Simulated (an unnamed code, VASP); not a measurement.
## One calculation of CdF2, two programs

```
Cd F
1.0
     3.35048    0.00000    0.00000
    -1.67524    2.90160    0.00000
     0.00000    0.00000   10.13619
Cd F
2 4
Direct
  0.33333 0.66667 0.25000
  0.66667 0.33333 0.75000
  0.33333 0.66667 0.62704
  0.66667 0.33333 0.12704
  0.33333 0.66667 0.87296
  0.66667 0.33333 0.37296
```

Alike in both runs: functional PBE; k mesh 12 × 12 × 4; occupations gaussian, width 0.02 eV; no spin polarisation.

The unnamed code relaxed the structure, and its values are those at the end. VASP's run is a single point on that final structure, the one shown.

|  | VASP | unnamed code |
| --- | --- | --- |
| version | VASP 6.6.1 | unnamed code |
| potentials or method | VASP PAW PBE potentials, release 64 (Cd, F) | scalar-relativistic, plane waves, PAW |
| plane-wave cutoff (eV) | 520 | 420 |
| valence electrons in the cell | 52 | 68 |

The unnamed code gave:

- gap on the k mesh at the Fermi level (eV): 2.46
- least direct gap on the mesh (eV): 2.65
- pressure (GPa): 0.0
- rms of the force components (eV/Å): 0.002

**Question.** What did VASP give for the same quantities?

**Answer.** gap on the k mesh at the Fermi level (eV): 2.43; least direct gap on the mesh (eV): 2.62; pressure (GPa): 0.6; rms of the force components (eV/Å): 0.036.

VASP's potentials hold 52 valence electrons a cell and the unnamed code's 68, so a difference there can come from the potentials and not from the codes.

Cost of the runs:

- unnamed code: 77 s of wall time on 1 thread of an Arm Neoverse V2, started by `dft run input.yaml --threads 1 --pin off --max-ram 2560MiB --backend cpu --events-out ev --progress --plain --runs-dir out`.

Each run was timed once on a host shared with other jobs, which can slow it. The unnamed code's time covers its whole relaxation, of 8 steps. The unnamed code was a development build. These times show the scale of the cost.
